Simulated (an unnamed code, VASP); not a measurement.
AlN in VASP and in the unnamed code

```
CELL_PARAMETERS angstrom
0.00000 1.96900 1.96900
1.96900 0.00000 1.96900
1.96900 1.96900 0.00000
ATOMIC_POSITIONS crystal
Al 0.00000 0.00000 0.00000
N 0.50000 0.50000 0.50000
```

Alike in both runs: task single point; functional PBEsol; k mesh 8 × 8 × 8; occupations fermi-dirac, width 0.02 eV; no spin polarisation.

```csv
,VASP,unnamed code
version,VASP 6.6.1,unnamed code
potentials or method,"VASP PAW PBE potentials, release 64 (Al, N), cutoff 600 eV","plane waves, PAW"
valence electrons in the cell,8,8
```

|  | VASP | unnamed code | unnamed code less VASP |
| --- | --- | --- | --- |
| pressure (GPa) | 24.6 | 24.8 | +0.18 |

VASP's potentials were made for PBE, not for PBEsol.
